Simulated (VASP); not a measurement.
# Rh (Im-3m) in VASP: further runs

Rh is run at these levels: PBE, LDA, PBEsol; tasks: electric field gradients.

Program: VASP 6.6.1. These are calculated values, not measurements. Logs are shortened: lines on timing, memory, paths and dates and some standing lists are left out, and cuts for length are marked.

## Step 1: The cell of the first run

The structure is cubic, space group Im-3m (No. 229). The conventional cell has a = 3.096 Å, b = 3.096 Å, c = 3.096 Å, α = 90.00°, β = 90.00°, γ = 90.00°. Rh (site symmetry m-3m) has 14 Rh at 2.68 to 3.10 Å within 3.5 Å.

## Step 2: Electric field gradients, PBE (volume scaled by 1.025)

The input, INCAR:

```
SYSTEM = Rh
  PREC = Accurate
  ENCUT = 520
  EDIFF = 1E-8
  ISMEAR = -1
  SIGMA = 0.05
  LREAL = .False.
  LASPH = .True.
  NELM = 80
  ALGO = Normal
  ISIF = 2
  LWAVE = .False.
  LCHARG = .False.
  GGA = PE
  LEFG = .True.
  NBANDS = 14
```

The input, KPOINTS:

```
regular mesh
0
Gamma
  16 16 16
  0 0 0
```

The input, POSCAR:

```
Rh
1.0
   -1.5479160187      1.5479160187      1.5479160187
    1.5479160187     -1.5479160187      1.5479160187
    1.5479160187      1.5479160187     -1.5479160187
Rh
1
Direct
    0.0000000000      0.0000000000      0.0000000000
```

Potentials or basis: VASP PAW PBE potentials, release 64 (Rh_pv).

On the command line:

```bash
cat potpaw_PBE.64/Rh_pv/POTCAR > POTCAR
mpirun -np 1 vasp_std > vasp.out
```

OUTCAR:

```text
SYSTEM = Rh
   PREC = Accurate
   ENCUT = 520
   EDIFF = 1E-8
   ISMEAR = -1
   LREAL = .False.
   LASPH = .True.
   NELM = 80
   ISIF = 2
   GGA = PE

 ion  position               nearest neighbor table
   1  0.000  0.000  0.000-

  LATTYP: Found a body centered cubic cell.
 ALAT       =     3.0958320374

  Lattice vectors:

 A1 = (  -1.5479160187,   1.5479160187,   1.5479160187)
 A2 = (   1.5479160187,  -1.5479160187,   1.5479160187)
 A3 = (   1.5479160187,   1.5479160187,  -1.5479160187)

Analysis of symmetry for initial positions (statically):
=====================================================================
 Subroutine PRICEL returns:
 Original cell was already a primitive cell.

 Routine SETGRP: Setting up the symmetry group for a
 body centered cubic supercell.

 Subroutine GETGRP returns: Found 48 space group operations
 (whereof 48 operations were pure point group operations)
 out of a pool of 48 trial point group operations.

The static configuration has the point symmetry O_h .

Analysis of symmetry for dynamics (positions and initial velocities):
=====================================================================
 Subroutine PRICEL returns:
 Original cell was already a primitive cell.

 Routine SETGRP: Setting up the symmetry group for a
 body centered cubic supercell.

 Subroutine GETGRP returns: Found 48 space group operations
 (whereof 48 operations were pure point group operations)
 out of a pool of 48 trial point group operations.

The dynamic configuration has the point symmetry O_h .

 Subroutine INISYM returns: Found 48 space group operations
 (whereof 48 operations are pure point group operations),
 and found     1 'primitive' translations

----------------------------------------------------------------------------------------

                                     Primitive cell

  volume of cell :      14.8355

  direct lattice vectors                    reciprocal lattice vectors
    -1.547916019  1.547916019  1.547916019     0.000000000  0.323014940  0.323014940
     1.547916019 -1.547916019  1.547916019     0.323014940  0.000000000  0.323014940
     1.547916019  1.547916019 -1.547916019     0.323014940  0.323014940  0.000000000

  length of vectors
     2.681069190  2.681069190  2.681069190     0.456812109  0.456812109  0.456812109

  position of ions in fractional coordinates (direct lattice)
     0.000000000  0.000000000  0.000000000

  ion indices of the primitive-cell ions
   primitive index   ion index
                 1           1

----------------------------------------------------------------------------------------

 KPOINTS: regular mesh

Automatic generation of k-mesh.
 Grid dimensions read from file:
 generate k-points for:   16   16   16

 Generating k-lattice:

  Cartesian coordinates                     Fractional coordinates (reciprocal lattice)
     0.000000000  0.020188434  0.020188434     0.062500000  0.000000000  0.000000000
     0.020188434  0.000000000  0.020188434     0.000000000  0.062500000  0.000000000
     0.020188434  0.020188434  0.000000000     0.000000000  0.000000000  0.062500000

  Length of vectors
     0.028550757  0.028550757  0.028550757

  Shift w.r.t. Gamma in fractional coordinates (k-lattice)
     0.000000000  0.000000000  0.000000000

 Subroutine IBZKPT returns following result:
 ===========================================

 Found    145 irreducible k-points:

 Following reciprocal coordinates:
            Coordinates               Weight
  0.000000  0.000000  0.000000      1.000000
  0.062500  0.000000  0.000000     12.000000
  0.125000  0.000000  0.000000     12.000000
  0.187500  0.000000  0.000000     12.000000
  0.250000  0.000000  0.000000     12.000000
  0.312500  0.000000  0.000000     12.000000
[... 16 lines left out ...]
  0.187500  0.187500  0.000000     24.000000
  0.250000  0.187500 -0.000000     48.000000
 [... further k-points ...]
   k-points           NKPTS =    145   k-points in BZ     NKDIM =    145   number of bands    NBANDS=     14
   number of dos      NEDOS =    301   number of ions     NIONS =      1
   total plane-waves  NPLWV =   8000
   dimension x,y,z NGX =    20 NGY =   20 NGZ =   20
   dimension x,y,z NGXF=    40 NGYF=   40 NGZF=   40
   ions per type =               1
   NGX,Y,Z   is equivalent  to a cutoff of  12.40, 12.40, 12.40 a.u.
   NGXF,Y,Z  is equivalent  to a cutoff of  24.80, 24.80, 24.80 a.u.
 SYSTEM =  Rh
   PREC   = accura    normal or accurate (medium, high low for compatibility)
   ISTART =      0    job   : 0-new  1-cont  2-samecut
   ICHARG =      2    charge: 1-file 2-atom 10-const
   ISPIN  =      1    spin polarized calculation?
   LNONCOLLINEAR =      F non collinear calculations
   LSORBIT =      F    spin-orbit coupling
   LASPH  =      T    aspherical Exc in radial PAW
   ENCUT  =  520.0 eV  38.22 Ry    6.18 a.u.   4.99  4.99  4.99*2*pi/ulx,y,z
   NELM   =     80;   NELMIN=  2; NELMDL= -5     # of ELM steps
   EDIFF  = 0.1E-07   stopping-criterion for ELM
   LREAL  =      F    real-space projection
   EDIFFG = 0.1E-06   stopping-criterion for IOM
   NSW    =      0    number of steps for IOM
   IBRION =     -1    ionic relax: 0-MD 1-quasi-New 2-CG
   NFREE  =      0    steps in history (QN), initial steepest desc. (CG)
   ISIF   =      2    stress and relaxation
   ISYM   =      2    0-nonsym 1-usesym 2-fastsym
   POTIM  = 0.5000    time-step for ionic-motion
   TEBEG  =    0.0;   TEEND  =   0.0 temperature during run
   PSTRESS=    0.0 pullay stress
   NELECT =      15.0000    total number of electrons
   NUPDOWN=      -1.0000    fix difference up-down
   EMIN   =  10.00;   EMAX   =-10.00  energy-range for DOS
   EFERMI =   0.00;   METHOD = LEGACY
   ISMEAR =    -1;   SIGMA  =   0.05  broadening in eV -4-tet -1-fermi 0-gaus
   EFERMI_NEDOS =   21; number of points for ismear=-14 and -15
   IALGO  =     38    algorithm
   IMIX   =      4    mixing-type and parameters
     AMIX     =   0.40;   BMIX     =  1.00
     AMIX_MAG =   1.60;   BMIX_MAG =  1.00
  volume/ion in A,a.u.               =      14.84       100.11
  Fermi-wavevector in a.u.,A,eV,Ry     =   1.643127  3.105060 36.733922  2.699867
  Thomas-Fermi vector in A             =   2.733314
   LORBIT       =      0    0 simple, 1 ext, 2 COOP (PROOUT), +10 PAW based schemes
   GGA     = PE    functional components
   LHFCALC =     F    Hartree Fock is set to
   AEXX    =    0.0000 exact exchange contribution
   IVDW    =     0    specifies the selected vdW correction
   LEPSILON=     F    determine dielectric tensor
   LRPA    =     F    only Hartree local field effects (RPA)
 non-spin polarized calculation
  energy-cutoff  :      520.00
  volume of cell :       14.84
 maximum number of plane-waves:       420
   NGX =  9   NGY =  9   NGZ =  9

 number of electron      15.0000009 magnetization

 Free energy of the ion-electron system (eV)
  ---------------------------------------------------
  ext. energy  EPLUGINS =         0.00000000
  ---------------------------------------------------
  free energy    TOTEN  =        -6.90742533 eV

  energy without entropy =       -6.88334778  energy(sigma->0) =       -6.89538656

 E-fermi :  10.3968     XC(G=0): -13.5282

 val. band max:       10.3897458604   @ k =   0.2500   0.2500   0.0625
 cond. band min:      10.3997566023   @ k =   0.3750   0.1250   0.0625
 fundamental gap:      0.0100107418
 Fermi energy:        10.3967891871

 k-point     1 :       0.0000    0.0000    0.0000
  band No.  band energies     occupation
      1     -35.5358      2.00000
      2     -35.5358      2.00000
      3     -35.5358      2.00000
      4       3.1640      2.00000
      5       7.7629      2.00000
      6       7.7629      2.00000
      7       7.7629      2.00000
      8      10.0056      1.99920
      9      10.0056      1.99920
     10      28.7985      0.00000
     11      28.7985      0.00000
     12      28.7985      0.00000
     13      31.6025      0.00000
     14      38.1104      0.00000
[... 375 lines left out ...]
 k-point    24 :       0.2500    0.1875   -0.0000
  band No.  band energies     occupation
      1     -35.9856      2.00000
      2     -35.7241      2.00000
      3     -35.5838      2.00000
      4       5.9278      2.00000
      5       6.8347      2.00000
      6       7.8023      2.00000
      7       9.6113      2.00000
      8      10.4212      0.76069
      9      12.5922      0.00000
     10      23.0001      0.00000
     11      24.5145      0.00000
     12      28.5302      0.00000
     13      31.6045      0.00000
     14      32.4228      0.00000

 [... further k-points ...]

------------------------ aborting loop because EDIFF is reached ----------------------------------------

  FORCE on cell =-STRESS in cart. coord.  units (eV):
  Direction    XX          YY          ZZ          XY          YZ          ZX
  --------------------------------------------------------------------------------------
  -------------------------------------------------------------------------------------
  Total       -0.4975968     -0.4975968     -0.4975968      0.0000000      0.0000000      0.0000000
  in kB      -53.7385598    -53.7385598    -53.7385598      0.0000000      0.0000000      0.0000000
  external PRESSURE =     -53.7385598 kB  Pullay stress =       0.0000000 kB

 VOLUME and BASIS-vectors are now :
 -----------------------------------------------------------------------------
  energy-cutoff  :      520.00
  volume of cell :       14.84
      direct lattice vectors                 reciprocal lattice vectors
    -1.547916019  1.547916019  1.547916019     0.000000000  0.323014940  0.323014940
     1.547916019 -1.547916019  1.547916019     0.323014940  0.000000000  0.323014940
     1.547916019  1.547916019 -1.547916019     0.323014940  0.323014940  0.000000000

 POSITION                                       TOTAL-FORCE (eV/Angst)
 -----------------------------------------------------------------------------------
      0.00000      0.00000      0.00000         0.000000     -0.000000     -0.000000
 -----------------------------------------------------------------------------------
    total drift:                                0.000000     -0.000000      0.000000

  FREE ENERGIE OF THE ION-ELECTRON SYSTEM (eV)
  ---------------------------------------------------
  free  energy   TOTEN  =        -6.9074253311 eV

  energy  without entropy=       -6.8833477816  energy(sigma->0) =       -6.89538656

 Electric field gradients (V/A^2)
---------------------------------------------------------------------
 ion       V_xx      V_yy      V_zz      V_xy      V_xz      V_yz
---------------------------------------------------------------------
   1      -0.000    -0.000     0.000    -0.001    -0.001    -0.001
---------------------------------------------------------------------

 Electric field gradients after diagonalization (V/A^2)
 (convention: |V_zz| > |V_xx| > |V_yy|)
----------------------------------------------------------------------
 ion       V_xx      V_yy      V_zz     asymmetry (V_yy - V_xx)/ V_zz
----------------------------------------------------------------------
   1       0.001     0.001    -0.001       0.000
----------------------------------------------------------------------

           NMR quadrupolar parameters

 Cq : quadrupolar parameter    Cq=e*Q*V_zz/h
 eta: asymmetry parameters     (V_yy - V_xx)/ V_zz
 Q  : nuclear electric quadrupole moment in mb (millibarn)
----------------------------------------------------------------------
 ion       Cq(MHz)       eta       Q (mb)
----------------------------------------------------------------------
   1      -0.000       0.000       1.000
----------------------------------------------------------------------
```

Wall time 41 s (1 thread of AMD EPYC 7R13, shared host); peak memory 0.11 GiB.

Results:

* Free energy: -6.9074 eV
* Pressure: -5.4 GPa

Caveat: the cell differs from its parent crystal (volume scaled by 1.025); without QUAD_EFG the Cq values of the log hold for a quadrupole moment of 1 mb, not for the nuclei.

## Step 3: Electric field gradients, LDA

This run uses another cell than the first one, of 14.47 Å³/atom, 0.976 times its volume.

The input, INCAR:

```
SYSTEM = Rh
PREC = Accurate ; ENCUT = 520
EDIFF = 1E-8 ; ISMEAR = -1
SIGMA = 0.05 ; LREAL = .False.
LASPH = .True. ; NELM = 100
ALGO = Normal ; ISIF = 2
LWAVE = .False. ; LCHARG = .False.
GGA = CA ; LEFG = .True.
NBANDS = 14
```

The input, KPOINTS:

```
Automatic mesh
0
Gamma
  16 16 16
  0 0 0
```

The input, POSCAR:

```
Rh
1.0
   -1.5352276116      1.5352276116      1.5352276116
    1.5352276116     -1.5352276116      1.5352276116
    1.5352276116      1.5352276116     -1.5352276116
Rh
1
Direct
    0.0000000000      0.0000000000      0.0000000000
```

Potentials or basis: VASP PAW LDA potentials, release 64 (Rh_pv).

On the command line:

```bash
cat potpaw_LDA.64/Rh_pv/POTCAR > POTCAR
mpirun -np 1 vasp_std > vasp.out
```

OUTCAR:

```text
SYSTEM = Rh
   PREC = Accurate
   ENCUT = 520
   EDIFF = 1E-8
   ISMEAR = -1
   LREAL = .False.
   LASPH = .True.
   NELM = 100
   ISIF = 2
   GGA = CA

 ion  position               nearest neighbor table
   1  0.000  0.000  0.000-

  LATTYP: Found a body centered cubic cell.
 ALAT       =     3.0704552232

  Lattice vectors:

 A1 = (  -1.5352276116,   1.5352276116,   1.5352276116)
 A2 = (   1.5352276116,  -1.5352276116,   1.5352276116)
 A3 = (   1.5352276116,   1.5352276116,  -1.5352276116)

Analysis of symmetry for initial positions (statically):
=====================================================================
 Subroutine PRICEL returns:
 Original cell was already a primitive cell.

 Routine SETGRP: Setting up the symmetry group for a
 body centered cubic supercell.

 Subroutine GETGRP returns: Found 48 space group operations
 (whereof 48 operations were pure point group operations)
[... 587 lines left out ...]

 VOLUME and BASIS-vectors are now :
 -----------------------------------------------------------------------------
  energy-cutoff  :      520.00
  volume of cell :       14.47
      direct lattice vectors                 reciprocal lattice vectors
    -1.535227612  1.535227612  1.535227612     0.000000000  0.325684606  0.325684606
     1.535227612 -1.535227612  1.535227612     0.325684606  0.000000000  0.325684606
     1.535227612  1.535227612 -1.535227612     0.325684606  0.325684606  0.000000000

 POSITION                                       TOTAL-FORCE (eV/Angst)
 -----------------------------------------------------------------------------------
      0.00000      0.00000      0.00000         0.000000      0.000000     -0.000000
 -----------------------------------------------------------------------------------
    total drift:                                0.000000     -0.000000      0.000000

  FREE ENERGIE OF THE ION-ELECTRON SYSTEM (eV)
  ---------------------------------------------------
  free  energy   TOTEN  =        -8.2494378517 eV

  energy  without entropy=       -8.2254306321  energy(sigma->0) =       -8.23743424

 Electric field gradients (V/A^2)
---------------------------------------------------------------------
 ion       V_xx      V_yy      V_zz      V_xy      V_xz      V_yz
---------------------------------------------------------------------
   1       0.000    -0.000     0.000    -0.000    -0.000    -0.000
---------------------------------------------------------------------

 Electric field gradients after diagonalization (V/A^2)
 (convention: |V_zz| > |V_xx| > |V_yy|)
----------------------------------------------------------------------
 ion       V_xx      V_yy      V_zz     asymmetry (V_yy - V_xx)/ V_zz
----------------------------------------------------------------------
   1       0.000     0.000    -0.000       0.000
----------------------------------------------------------------------

           NMR quadrupolar parameters

 Cq : quadrupolar parameter    Cq=e*Q*V_zz/h
 eta: asymmetry parameters     (V_yy - V_xx)/ V_zz
 Q  : nuclear electric quadrupole moment in mb (millibarn)
----------------------------------------------------------------------
 ion       Cq(MHz)       eta       Q (mb)
----------------------------------------------------------------------
   1      -0.000       0.000       1.000
----------------------------------------------------------------------
```

Wall time 8.9 s (1 thread of Intel Xeon 6975P-C (Granite Rapids), shared host); peak memory 0.13 GiB.

Results:

| Quantity | Value |
| --- | --- |
| Free energy | -8.2494 eV |
| Pressure | -14.8 GPa |

Levels at points of the mesh, in eV from the Fermi level:
```csv
k point,band 5,band 6,band 7,band 8,band 9,band 10
"(0.00, 0.00, 0.00)",-2.77,-2.77,-2.77,-0.40,-0.40,18.38
"(0.50, 0.00, 0.00)",-4.22,-0.48,-0.08,1.32,1.54,8.95
"(0.50, 0.50, 0.50)",-5.53,1.05,1.05,1.05,9.23,9.23
```

Caveat: without QUAD_EFG the Cq values of the log hold for a quadrupole moment of 1 mb, not for the nuclei.

(Part 1 of 2 ends here.)
